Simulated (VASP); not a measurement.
# Al (Im-3m) in VASP: phonons with r2SCAN

Aim: the phonons of Al with r2SCAN.

All numbers are computed with VASP 6.6.1; they aren't measurements. Logs are shortened: lines on timing, memory, paths and dates and some standing lists are left out, and cuts for length are marked.

**1. The cell of the first run**

It takes space group Im-3m (No. 229, cubic). Conventional cell: a = 3.189 Å, b = 3.189 Å, c = 3.189 Å, α = 90.00°, β = 90.00°, γ = 90.00°. Within 3.6 Å of Al (site symmetry m-3m) lie 14 Al at 2.76 to 3.19 Å.

This isn't the form of Al at room conditions, which is fcc.

**2. Phonons, r2SCAN**

INCAR reads:

```
SYSTEM = Al
PREC = Accurate ; ENCUT = 520
EDIFF = 1E-8 ; ISMEAR = 0
SIGMA = 0.15 ; LREAL = .False.
LASPH = .True. ; NELM = 100
ALGO = Normal ; ISIF = 2
LWAVE = .False. ; LCHARG = .False.
METAGGA = R2SCAN ; LMIXTAU = .True.
IBRION = 6 ; NFREE = 2
POTIM = 0.015 ; NSW = 1
```

KPOINTS reads:

```
regular mesh
0
Gamma
  18 18 18
  0 0 0
```

POSCAR reads:

```
Al
1.0
    0.0000000000     -3.1887371512      0.0000000000
   -3.1887371512      0.0000000000      0.0000000000
    0.0000000000      0.0000000000     -3.1887371512
Al
2
Direct
    0.5000000000      0.5000000000      0.5000000000
    0.0000000000      0.0000000000      0.0000000000
```

Potentials or basis: VASP PAW PBE potentials, release 64 (Al).

Launch:

```console
$ cat potpaw_PBE.64/Al/POTCAR > POTCAR
$ mpirun -np 1 vasp_std > vasp.out
```

OUTCAR:

```text
SYSTEM = Al
   PREC = Accurate
   ENCUT = 520
   EDIFF = 1E-8
   ISMEAR = 0
   LREAL = .False.
   LASPH = .True.
   NELM = 100
   ISIF = 2
   METAGGA = R2SCAN
   IBRION = 6
   NFREE = 2
   POTIM = 0.015
   NSW = 1

 ion  position               nearest neighbor table
   1  0.500  0.500  0.500-   2 2.76   2 2.76   2 2.76   2 2.76   2 2.76   2 2.76   2 2.76   2 2.76

   2  0.000  0.000  0.000-   1 2.76   1 2.76   1 2.76   1 2.76   1 2.76   1 2.76   1 2.76   1 2.76

  LATTYP: Found a simple cubic cell.
 ALAT       =     3.1887371512

  Lattice vectors:

 A1 = (   0.0000000000,  -3.1887371512,   0.0000000000)
 A2 = (  -3.1887371512,   0.0000000000,   0.0000000000)
 A3 = (   0.0000000000,   0.0000000000,  -3.1887371512)

Analysis of symmetry for initial positions (statically):
=====================================================================
 Subroutine PRICEL returns following result:

  LATTYP: Found a body centered cubic cell.
 ALAT       =     3.1887371512

  Lattice vectors:

 A1 = (  -1.5943685756,  -1.5943685756,   1.5943685756)
 A2 = (  -1.5943685756,   1.5943685756,  -1.5943685756)
 A3 = (   1.5943685756,  -1.5943685756,  -1.5943685756)

   2 primitive cells build up your supercell.

 Routine SETGRP: Setting up the symmetry group for a
 simple cubic supercell.

 Subroutine GETGRP returns: Found 48 space group operations
 (whereof 48 operations were pure point group operations)
 out of a pool of 48 trial point group operations.

The static configuration has the point symmetry O_h .

Analysis of symmetry for dynamics (positions and initial velocities):
=====================================================================
 Subroutine PRICEL returns following result:

  LATTYP: Found a body centered cubic cell.
 ALAT       =     3.1887371512

  Lattice vectors:

 A1 = (  -1.5943685756,  -1.5943685756,   1.5943685756)
 A2 = (  -1.5943685756,   1.5943685756,  -1.5943685756)
 A3 = (   1.5943685756,  -1.5943685756,  -1.5943685756)

   2 primitive cells build up your supercell.

 Routine SETGRP: Setting up the symmetry group for a
 simple cubic supercell.

 Subroutine GETGRP returns: Found 48 space group operations
 (whereof 48 operations were pure point group operations)
 out of a pool of 48 trial point group operations.

The dynamic configuration has the point symmetry O_h .

 Subroutine INISYM returns: Found 48 space group operations
 (whereof 48 operations are pure point group operations),
 and found     2 'primitive' translations

----------------------------------------------------------------------------------------

                                     Primitive cell

  volume of cell :      16.2116

  direct lattice vectors                    reciprocal lattice vectors
    -1.594368576 -1.594368576  1.594368576    -0.313603772 -0.313603772  0.000000000
    -1.594368576  1.594368576 -1.594368576    -0.313603772  0.000000000 -0.313603772
     1.594368576 -1.594368576 -1.594368576     0.000000000 -0.313603772 -0.313603772

  length of vectors
     2.761527379  2.761527379  2.761527379     0.443502708  0.443502708  0.443502708

  position of ions in fractional coordinates (direct lattice)
     0.000000000  1.000000000  0.000000000

  ion indices of the primitive-cell ions
   primitive index   ion index
                 1           1

[... 81 lines left out ...]
   PSTRESS=    0.0 pullay stress
   NELECT =       6.0000    total number of electrons
   NUPDOWN=      -1.0000    fix difference up-down
   EMIN   =  10.00;   EMAX   =-10.00  energy-range for DOS
   EFERMI =   0.00;   METHOD = LEGACY
   ISMEAR =     0;   SIGMA  =   0.15  broadening in eV -4-tet -1-fermi 0-gaus
   EFERMI_NEDOS =   21; number of points for ismear=-14 and -15
   IALGO  =     38    algorithm
   IMIX   =      4    mixing-type and parameters
     AMIX     =   0.40;   BMIX     =  1.00
     AMIX_MAG =   1.60;   BMIX_MAG =  1.00
  volume/ion in A,a.u.               =      16.21       109.40
  Fermi-wavevector in a.u.,A,eV,Ry     =   0.932910  1.762945 11.841443  0.870322
  Thomas-Fermi vector in A             =   2.059557
   LORBIT       =      0    0 simple, 1 ext, 2 COOP (PROOUT), +10 PAW based schemes
   METAGGA = R2SCAN    functional components
   LHFCALC =     F    Hartree Fock is set to
   AEXX    =    0.0000 exact exchange contribution
   IVDW    =     0    specifies the selected vdW correction
   LEPSILON=     F    determine dielectric tensor
   LRPA    =     F    only Hartree local field effects (RPA)
 finite differences with symmetry
 non-spin polarized calculation
 Gauss-broadening in eV      SIGMA  =   0.15
  energy-cutoff  :      520.00
  volume of cell :       32.42
 maximum number of plane-waves:       912
 NGX is ok and might be reduce to    24

--------------------------------------- Ionic step        1  -------------------------------------------

 number of electron       6.0000000 magnetization

 Free energy of the ion-electron system (eV)
  ---------------------------------------------------
  ext. energy  EPLUGINS =         0.00000000
  ---------------------------------------------------
  free energy    TOTEN  =       -13.25481137 eV

  energy without entropy =      -13.24584160  energy(sigma->0) =      -13.25032648

------------------------ aborting loop because EDIFF is reached ----------------------------------------

  FORCE on cell =-STRESS in cart. coord.  units (eV):
  Direction    XX          YY          ZZ          XY          YZ          ZX
  --------------------------------------------------------------------------------------
  -------------------------------------------------------------------------------------
  Total       -0.0779977     -0.0779977     -0.0779977      0.0000000     -0.0000000     -0.0000000
  in kB       -3.8542175     -3.8542175     -3.8542175      0.0000000     -0.0000000     -0.0000000
  external PRESSURE =      -3.8542175 kB  Pullay stress =       0.0000000 kB
[... 59 lines left out ...]
--------------------------------------- Ionic step        3  -------------------------------------------

 number of electron       6.0000000 magnetization

 Free energy of the ion-electron system (eV)
  ---------------------------------------------------
  ext. energy  EPLUGINS =         0.00000000
  ---------------------------------------------------
  free energy    TOTEN  =       -13.25428680 eV

  energy without entropy =      -13.24531032  energy(sigma->0) =      -13.24979856

 E-fermi :   8.2454     XC(G=0): -10.9876

 val. band max:        8.2446411417   @ k =   0.3333   0.1667   0.1667
 cond. band min:       8.2564354235   @ k =   0.0000   0.3333   0.1667
 fundamental gap:      0.0117942818
 Fermi energy:         8.2453577251

 k-point     1 :       0.0000    0.0000    0.0000
  band No.  band energies     occupation
      1      -3.7686      2.00000
      2      10.2540      0.00000
      3      10.2540      0.00000
      4      10.2545      0.00000
      5      11.1564      0.00000
      6      11.1565      0.00000
      7      14.9182      0.00000
[... 221 lines left out ...]
 k-point    24 :       0.3333    0.1111    0.0000
  band No.  band energies     occupation
      1      -1.8683      2.00000
      2       3.1346      2.00000
      3       9.5693      0.00000
      4      11.9238      0.00000
      5      14.0152      0.00000
      6      14.2892      0.00000
      7      16.4325      0.00000

 [... further k-points ...]

------------------------ aborting loop because EDIFF is reached ----------------------------------------

  FORCE on cell =-STRESS in cart. coord.  units (eV):
  Direction    XX          YY          ZZ          XY          YZ          ZX
  --------------------------------------------------------------------------------------
  -------------------------------------------------------------------------------------
  Total       -0.0778675     -0.0757602     -0.0757602      0.0000000     -0.0000000      0.0000000
  in kB       -3.8477822     -3.7436511     -3.7436511      0.0000000     -0.0000000      0.0000000
  external PRESSURE =      -3.7783615 kB  Pullay stress =       0.0000000 kB
[... 17 lines left out ...]
  FREE ENERGIE OF THE ION-ELECTRON SYSTEM (eV)
  ---------------------------------------------------
  free  energy   TOTEN  =       -13.2542868009 eV

  energy  without entropy=      -13.2453103179  energy(sigma->0) =      -13.24979856

 INTERNAL STRAIN TENSORS FROM DISPLACED ATOMS
 ============================================

 INTERNAL STRAIN TENSOR FOR ION    1 for displacements in x,y,z  (eV/Angst):
          X           Y           Z          XY          YZ          ZX
  --------------------------------------------------------------------------------
  x     0.00000     0.00000     0.00000     0.00000     0.00000     0.00000
  y     0.00000     0.00000     0.00000     0.00000     0.00000     0.00000
  z     0.00000     0.00000     0.00000     0.00000     0.00000     0.00000

 INTERNAL STRAIN TENSOR FOR ION    2 for displacements in x,y,z  (eV/Angst):
          X           Y           Z          XY          YZ          ZX
  --------------------------------------------------------------------------------
  x     0.00000     0.00000     0.00000     0.00000     0.00000     0.00000
  y     0.00000     0.00000     0.00000     0.00000     0.00000     0.00000
  z     0.00000     0.00000     0.00000     0.00000     0.00000     0.00000

 Eigenvectors and eigenvalues of the dynamical matrix
 ----------------------------------------------------

   1 f  =    9.184991 THz    57.711003 2PiTHz  306.378334 cm-1    37.986055 meV
             X         Y         Z           dx          dy          dz
     -1.594369 -1.594369 -1.594369    -0.444037   -0.325058    0.444037
      0.000000  0.000000  0.000000     0.444037    0.325058   -0.444037
[... 11 lines left out ...]
   4 f  =    0.000000 THz     0.000001 2PiTHz    0.000004 cm-1     0.000000 meV
             X         Y         Z           dx          dy          dz
     -1.594369 -1.594369 -1.594369     0.594491   -0.361165   -0.127044
      0.000000  0.000000  0.000000     0.594491   -0.361165   -0.127044

   5 f/i=    0.000000 THz     0.000001 2PiTHz    0.000003 cm-1     0.000000 meV
             X         Y         Z           dx          dy          dz
     -1.594369 -1.594369 -1.594369     0.378705    0.520255    0.293116
      0.000000  0.000000  0.000000     0.378705    0.520255    0.293116

   6 f/i=    0.000000 THz     0.000001 2PiTHz    0.000007 cm-1     0.000001 meV
             X         Y         Z           dx          dy          dz
     -1.594369 -1.594369 -1.594369    -0.056241   -0.314475    0.630827
      0.000000  0.000000  0.000000    -0.056241   -0.314475    0.630827

 ELASTIC MODULI CONTR FROM IONIC RELAXATION (kBar)
 Direction    XX          YY          ZZ          XY          YZ          ZX
 --------------------------------------------------------------------------------
 XX           0.0000      0.0000      0.0000      0.0000      0.0000      0.0000
 YY           0.0000      0.0000      0.0000      0.0000      0.0000      0.0000
 ZZ           0.0000      0.0000      0.0000      0.0000      0.0000      0.0000
 XY           0.0000      0.0000      0.0000      0.0000      0.0000      0.0000
 YZ           0.0000      0.0000      0.0000      0.0000      0.0000      0.0000
 ZX           0.0000      0.0000      0.0000      0.0000      0.0000      0.0000
 --------------------------------------------------------------------------------
```

It took 11 min on 1 thread of Oxide Virtual Turin-like, shared host; peak memory 0.27 GiB.

Results:

* Highest phonon frequency at Γ: 306 cm⁻¹

Phonon frequencies in cm⁻¹ (negative: imaginary):
| q point | frequencies |
| --- | --- |
| (0.000, 0.000, 0.000) | 0 0 0 306 306 306 |

Caveat: the PAW data sets were made with another functional, which shifts forces and pressure a little.
